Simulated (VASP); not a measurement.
# Al3Cu2 (P6_3/mmc) in VASP: single point with PBE

Aim: the single point of Al3Cu2 with PBE.

Everything below comes from runs of VASP 6.6.1. Logs are shortened: lines on timing, memory, paths and dates and some standing lists are left out, and cuts for length are marked.

### Step 1. The cell of the first run

It takes space group P6_3/mmc (No. 194, hexagonal). The conventional cell has a = 2.741 Å, b = 2.741 Å, c = 22.266 Å, α = 90.00°, β = 90.00°, γ = 120.00°. Al (site symmetry -6m2) has 12 Al at 2.73 to 2.74 Å within 3.6 Å. Al (site symmetry 3m) has 9 Al at 2.73 to 2.74 Å and 3 Cu at 2.73 Å within 3.6 Å. Cu (site symmetry 3m) has 3 Al at 2.73 Å and 9 Cu at 2.73 to 2.74 Å within 3.6 Å.

### Step 2. Single point, PBE

File INCAR:

```
PREC     = Accurate       # precision mode
ENCUT    = 520            # plane-wave cutoff, eV
EDIFF    = 1E-6           # SCF threshold, eV
ISMEAR   = 0              # smearing method
SIGMA    = 0.1            # smearing width, eV
LREAL    = F              # projectors in reciprocal space
LASPH    = T              # aspherical terms in the spheres
NELM     = 60             # most SCF steps
ALGO     = Fast           # electronic algorithm
ISIF     = 2              # what is computed and relaxed
LWAVE    = F              # write WAVECAR
LCHARG   = T              # write CHGCAR
GGA      = PE             # functional
LELF     = T              # ELF
LVHAR    = T            
NBANDS   = 42             # bands
```

File KPOINTS:

```
Automatic mesh
0
Gamma
  6 6 1
```

File POSCAR:

```
Al3Cu2
1.0
    2.7405565400      0.0000000000      0.0000000000
   -1.3702782700      2.3733915900      0.0000000000
    0.0000000000      0.0000000000     22.2657585700
Al Cu
6 4
Direct
    0.3333333300      0.6666666700      0.7500000000
    0.3333333300      0.6666666700      0.1500000000
    0.3333333300      0.6666666700      0.3500000000
    0.6666666700      0.3333333300      0.8500000000
    0.6666666700      0.3333333300      0.2500000000
    0.6666666700      0.3333333300      0.6500000000
    0.3333333300      0.6666666700      0.9500000000
    0.3333333300      0.6666666700      0.5500000000
    0.6666666700      0.3333333300      0.0500000000
    0.6666666700      0.3333333300      0.4500000000
```

Potentials or basis: VASP PAW PBE potentials, release 64 (Al, Cu).

On the command line:

```
$ cat potpaw_PBE.64/Al/POTCAR potpaw_PBE.64/Cu/POTCAR > POTCAR
$ mpirun -np 1 vasp_std > vasp.out
```

OUTCAR:

```text
PREC = Accurate
   ENCUT = 520
   EDIFF = 1E-6
   ISMEAR = 0
   LREAL = F
   LASPH = T
   NELM = 60
   ISIF = 2
   GGA = PE

 ion  position               nearest neighbor table
   1  0.333  0.667  0.750-   4 2.73   6 2.73   4 2.73   6 2.73   4 2.73   6 2.73
   2  0.333  0.667  0.150-   5 2.73   9 2.73   5 2.73   9 2.73   5 2.73   9 2.73
   3  0.333  0.667  0.350-   5 2.73  10 2.73   5 2.73  10 2.73   5 2.73  10 2.73
   4  0.667  0.333  0.850-   1 2.73   7 2.73   1 2.73   7 2.73   1 2.73   7 2.73
   5  0.667  0.333  0.250-   2 2.73   3 2.73   2 2.73   3 2.73   2 2.73   3 2.73
   6  0.667  0.333  0.650-   1 2.73   8 2.73   1 2.73   8 2.73   1 2.73   8 2.73
   7  0.333  0.667  0.950-   9 2.73   4 2.73   9 2.73   4 2.73   9 2.73   4 2.73
   8  0.333  0.667  0.550-  10 2.73   6 2.73  10 2.73   6 2.73  10 2.73   6 2.73
   9  0.667  0.333  0.050-   7 2.73   2 2.73   7 2.73   2 2.73   7 2.73   2 2.73
  10  0.667  0.333  0.450-   8 2.73   3 2.73   8 2.73   3 2.73   8 2.73   3 2.73

  LATTYP: Found a hexagonal cell.
 ALAT       =     2.7405565400
 C/A-ratio  =     8.1245390288

  Lattice vectors:

 A1 = (   2.7405565400,   0.0000000000,   0.0000000000)
 A2 = (  -1.3702782700,   2.3733915900,   0.0000000000)
 A3 = (   0.0000000000,   0.0000000000,  22.2657585700)

Analysis of symmetry for initial positions (statically):
=====================================================================
 Subroutine PRICEL returns:
 Original cell was already a primitive cell.

 Routine SETGRP: Setting up the symmetry group for a
 hexagonal supercell.

 Subroutine GETGRP returns: Found 24 space group operations
 (whereof 12 operations were pure point group operations)
 out of a pool of 24 trial point group operations.

The static configuration has the point symmetry D_3d.
 The point group associated with its full space group is D_6h.

Analysis of symmetry for dynamics (positions and initial velocities):
=====================================================================
 Subroutine PRICEL returns:
 Original cell was already a primitive cell.

 Routine SETGRP: Setting up the symmetry group for a
 hexagonal supercell.

 Subroutine GETGRP returns: Found 24 space group operations
 (whereof 12 operations were pure point group operations)
 out of a pool of 24 trial point group operations.

The dynamic configuration has the point symmetry D_3d.
 The point group associated with its full space group is D_6h.

 Subroutine INISYM returns: Found 24 space group operations
 (whereof 12 operations are pure point group operations),
 and found     1 'primitive' translations

----------------------------------------------------------------------------------------

                                     Primitive cell

  volume of cell :     144.8257

  direct lattice vectors                    reciprocal lattice vectors
     2.740556540  0.000000000  0.000000000     0.364889388  0.210668986  0.000000000
    -1.370278270  2.373391590  0.000000000     0.000000000  0.421337972  0.000000000
     0.000000000  0.000000000 22.265758570     0.000000000  0.000000000  0.044912011

  length of vectors
     2.740556540  2.740556545 22.265758570     0.421337973  0.421337972  0.044912011

  position of ions in fractional coordinates (direct lattice)
     0.333333330  0.666666670  0.750000000
     0.333333330  0.666666670  0.150000000
     0.333333330  0.666666670  0.350000000
     0.666666670  0.333333330  0.850000000
     0.666666670  0.333333330  0.250000000
     0.666666670  0.333333330  0.650000000
     0.333333330  0.666666670  0.950000000
     0.333333330  0.666666670  0.550000000
     0.666666670  0.333333330  0.050000000
     0.666666670  0.333333330  0.450000000

  ion indices of the primitive-cell ions
   primitive index   ion index
                 1           1
                 2           2
                 3           3
                 4           4
                 5           5
                 6           6
                 7           7
                 8           8
                 9           9
                10          10

----------------------------------------------------------------------------------------

 KPOINTS: Automatic mesh

Automatic generation of k-mesh.
 Grid dimensions read from file:
 generate k-points for:    6    6    1

 Generating k-lattice:

  Cartesian coordinates                     Fractional coordinates (reciprocal lattice)
     0.060814898  0.035111498  0.000000000     0.166666667  0.000000000  0.000000000
     0.000000000  0.070222995  0.000000000     0.000000000  0.166666667  0.000000000
     0.000000000  0.000000000  0.044912011     0.000000000  0.000000000  1.000000000

  Length of vectors
     0.070222996  0.070222995  0.044912011

  Shift w.r.t. Gamma in fractional coordinates (k-lattice)
     0.000000000  0.000000000  0.000000000

 Subroutine IBZKPT returns following result:
 ===========================================

 Found      7 irreducible k-points:

 Following reciprocal coordinates:
            Coordinates               Weight
  0.000000  0.000000  0.000000      1.000000
  0.166667  0.000000  0.000000      6.000000
  0.333333  0.000000  0.000000      6.000000
  0.500000 -0.000000  0.000000      3.000000
  0.166667  0.166667  0.000000      6.000000
  0.333333  0.166667  0.000000     12.000000
  0.333333  0.333333  0.000000      2.000000
   k-points           NKPTS =      7   k-points in BZ     NKDIM =      7   number of bands    NBANDS=     42
   number of dos      NEDOS =    301   number of ions     NIONS =     10
   total plane-waves  NPLWV =  67200
   dimension x,y,z NGX =    20 NGY =   20 NGZ =  168
   dimension x,y,z NGXF=    40 NGYF=   40 NGZF=  336
   ions per type =               6   4
   NGX,Y,Z   is equivalent  to a cutoff of  12.13, 12.13, 12.54 a.u.
   NGXF,Y,Z  is equivalent  to a cutoff of  24.26, 24.26, 25.09 a.u.
 SYSTEM =  unknown system
   PREC   = accura    normal or accurate (medium, high low for compatibility)
   ISTART =      0    job   : 0-new  1-cont  2-samecut
   ICHARG =      2    charge: 1-file 2-atom 10-const
   ISPIN  =      1    spin polarized calculation?
   LNONCOLLINEAR =      F non collinear calculations
   LSORBIT =      F    spin-orbit coupling
   LASPH  =      T    aspherical Exc in radial PAW
   ENCUT  =  520.0 eV  38.22 Ry    6.18 a.u.   5.10  5.10 41.40*2*pi/ulx,y,z
   NELM   =     60;   NELMIN=  2; NELMDL= -5     # of ELM steps
   EDIFF  = 0.1E-05   stopping-criterion for ELM
   LREAL  =      F    real-space projection
   EDIFFG = 0.1E-04   stopping-criterion for IOM
   NSW    =      0    number of steps for IOM
   IBRION =     -1    ionic relax: 0-MD 1-quasi-New 2-CG
   NFREE  =      0    steps in history (QN), initial steepest desc. (CG)
   ISIF   =      2    stress and relaxation
   ISYM   =      2    0-nonsym 1-usesym 2-fastsym
   POTIM  = 0.5000    time-step for ionic-motion
   TEBEG  =    0.0;   TEEND  =   0.0 temperature during run
   PSTRESS=    0.0 pullay stress
   NELECT =      62.0000    total number of electrons
   NUPDOWN=      -1.0000    fix difference up-down
   EMIN   =  10.00;   EMAX   =-10.00  energy-range for DOS
   EFERMI =   0.00;   METHOD = LEGACY
   ISMEAR =     0;   SIGMA  =   0.10  broadening in eV -4-tet -1-fermi 0-gaus
   EFERMI_NEDOS =   21; number of points for ismear=-14 and -15
   IALGO  =     68    algorithm
   IMIX   =      4    mixing-type and parameters
     AMIX     =   0.40;   BMIX     =  1.00
     AMIX_MAG =   1.60;   BMIX_MAG =  1.00
  volume/ion in A,a.u.               =      14.48        97.73
  Fermi-wavevector in a.u.,A,eV,Ry     =   1.233834  2.331609 20.712790  1.522347
  Thomas-Fermi vector in A             =   2.368549
   LORBIT       =      0    0 simple, 1 ext, 2 COOP (PROOUT), +10 PAW based schemes
   GGA     = PE    functional components
   LHFCALC =     F    Hartree Fock is set to
   AEXX    =    0.0000 exact exchange contribution
   IVDW    =     0    specifies the selected vdW correction
   LEPSILON=     F    determine dielectric tensor
   LRPA    =     F    only Hartree local field effects (RPA)
 non-spin polarized calculation
 RMM-DIIS sequential band-by-band and
 Gauss-broadening in eV      SIGMA  =   0.10
  energy-cutoff  :      520.00
  volume of cell :      144.83
 maximum number of plane-waves:      3921
   NGX = 11   NGY = 11   NGZ = 83

 number of electron      62.0000029 magnetization

 Free energy of the ion-electron system (eV)
  ---------------------------------------------------
  ext. energy  EPLUGINS =         0.00000000
  ---------------------------------------------------
  free energy    TOTEN  =       -36.86003854 eV

  energy without entropy =      -36.82721031  energy(sigma->0) =      -36.84362442

 E-fermi :   7.8568     XC(G=0): -11.0495

 val. band max:        7.8374545970   @ k =   0.3333   0.3333   0.0000
 cond. band min:       7.8820258952   @ k =   0.3333   0.1667   0.0000
 fundamental gap:      0.0445712982
 Fermi energy:         7.8567594410

 k-point     1 :       0.0000    0.0000    0.0000
  band No.  band energies     occupation
      1      -3.6309      2.00000
      2      -3.6154      2.00000
      3      -2.2048      2.00000
      4      -2.0789      2.00000
      5      -0.6270      2.00000
      6      -0.0110      2.00000
[... 34 lines left out ...]
     41      19.9622      0.00000
     42      20.1398      0.00000

 k-point     2 :       0.1667    0.0000    0.0000
  band No.  band energies     occupation
      1      -2.9064      2.00000
      2      -2.8920      2.00000
      3      -1.4836      2.00000
      4      -1.3675      2.00000
      5       0.1098      2.00000
      6       0.6815      2.00000
[... 34 lines left out ...]
     41      17.0140      0.00000
     42      17.2251      0.00000

 k-point     3 :       0.3333    0.0000    0.0000
  band No.  band energies     occupation
      1      -0.7637      2.00000
      2      -0.7521      2.00000
      3       0.6190      2.00000
      4       0.7092      2.00000
      5       2.1582      2.00000
      6       2.5668      2.00000
[... 34 lines left out ...]
     41      14.2249      0.00000
     42      15.0417      0.00000

 k-point     4 :       0.5000   -0.0000    0.0000
  band No.  band energies     occupation
      1       2.6125      2.00000
      2       2.6200      2.00000
      3       2.6533      2.00000
      4       2.7191      2.00000
      5       3.2249      2.00000
      6       3.4464      2.00000
[... 34 lines left out ...]
     41      12.2540      0.00000
     42      12.5065      0.00000

 k-point     5 :       0.1667    0.1667    0.0000
  band No.  band energies     occupation
      1      -1.4725      2.00000
      2      -1.4601      2.00000
      3      -0.0691      2.00000
      4       0.0294      2.00000
      5       1.5197      2.00000
      6       1.9923      2.00000
[... 34 lines left out ...]
     41      13.6073      0.00000
     42      14.3575      0.00000

 k-point     6 :       0.3333    0.1667    0.0000
  band No.  band energies     occupation
      1       1.3249      2.00000
      2       1.3344      2.00000
      3       2.5659      2.00000
      4       2.6331      2.00000
      5       3.6740      2.00000
      6       3.8330      2.00000
[... 34 lines left out ...]
     41      11.3863      0.00000
     42      11.5852      0.00000

 k-point     7 :       0.3333    0.3333    0.0000
  band No.  band energies     occupation
      1       4.2303      2.00000
      2       4.2435      2.00000
      3       4.2435      2.00000
      4       4.2970      2.00000
      5       4.3002      2.00000
      6       4.3002      2.00000
[... 34 lines left out ...]
     41      10.7390      0.00000
     42      11.1296      0.00000

------------------------ aborting loop because EDIFF is reached ----------------------------------------

  FORCE on cell =-STRESS in cart. coord.  units (eV):
  Direction    XX          YY          ZZ          XY          YZ          ZX
  --------------------------------------------------------------------------------------
  -------------------------------------------------------------------------------------
  Total        0.4813313      0.4813313     -6.5795168      0.0000000     -0.0000000      0.0000000
  in kB        5.3248702      5.3248703    -72.7878546      0.0000000     -0.0000000      0.0000000
  external PRESSURE =     -20.7127047 kB  Pullay stress =       0.0000000 kB

 VOLUME and BASIS-vectors are now :
 -----------------------------------------------------------------------------
  energy-cutoff  :      520.00
  volume of cell :      144.83
      direct lattice vectors                 reciprocal lattice vectors
     2.740556540  0.000000000  0.000000000     0.364889388  0.210668986  0.000000000
    -1.370278270  2.373391590  0.000000000     0.000000000  0.421337972  0.000000000
     0.000000000  0.000000000 22.265758570     0.000000000  0.000000000  0.044912011

 POSITION                                       TOTAL-FORCE (eV/Angst)
 -----------------------------------------------------------------------------------
     -0.00000      1.58226     16.69932         0.000000     -0.000000      0.000000
     -0.00000      1.58226      3.33986         0.000000      0.000000     -0.967161
     -0.00000      1.58226      7.79302         0.000000      0.000000      0.967161
      1.37028      0.79113     18.92589         0.000000     -0.000000      0.967161
      1.37028      0.79113      5.56644         0.000000      0.000000      0.000000
      1.37028      0.79113     14.47274         0.000000     -0.000000     -0.967161
     -0.00000      1.58226     21.15247         0.000000      0.000000      0.043678
     -0.00000      1.58226     12.24617         0.000000      0.000000     -0.043678
      1.37028      0.79113      1.11329        -0.000000      0.000000     -0.043678
      1.37028      0.79113     10.01959        -0.000000     -0.000000      0.043678
 -----------------------------------------------------------------------------------
    total drift:                               -0.000003      0.000002     -0.000001

  FREE ENERGIE OF THE ION-ELECTRON SYSTEM (eV)
  ---------------------------------------------------
  free  energy   TOTEN  =       -36.8600385385 eV

  energy  without entropy=      -36.8272103052  energy(sigma->0) =      -36.84362442
```

Wall time 94 s (1 thread of Intel Xeon 6975P-C, shared host); peak memory 0.25 GiB.

Results:

```
Free energy            : -36.8600 eV
Pressure               : -2.1 GPa
Largest force          : 0.967 eV/Å
Band gap on the k mesh : zero (band 31 reaches 7.96 eV, above the bottom of band 32 at 7.54 eV)
```

Forces in eV/Å, atoms in the order of the input:
```
Al   0.000  0.000  0.000
Al   0.000  0.000 -0.967
Al   0.000  0.000  0.967
Al   0.000  0.000  0.967
Al   0.000  0.000  0.000
Al   0.000  0.000 -0.967
Cu   0.000  0.000  0.044
Cu   0.000  0.000 -0.044
Cu   0.000  0.000 -0.044
Cu   0.000  0.000  0.044
```

Levels at points of the mesh, in eV from the Fermi level:
| k point | band 27 | band 28 | band 29 | band 30 | band 31 | band 32 | band 33 | band 34 | band 35 | band 36 |
| --- | --- | --- | --- | --- | --- | --- | --- | --- | --- | --- |
| (0.00, 0.00, 0.00) | -2.11 | -2.11 | -2.11 | -2.11 | -1.46 | 0.10 | 1.63 | 4.03 | 5.09 | 8.43 |
| (0.50, 0.00, 0.00) | -1.81 | -1.81 | -1.61 | -0.94 | -0.42 | -0.32 | -0.31 | 0.37 | 1.51 | 1.67 |

Caveat: the k points lie up to 0.44 Å⁻¹ apart.
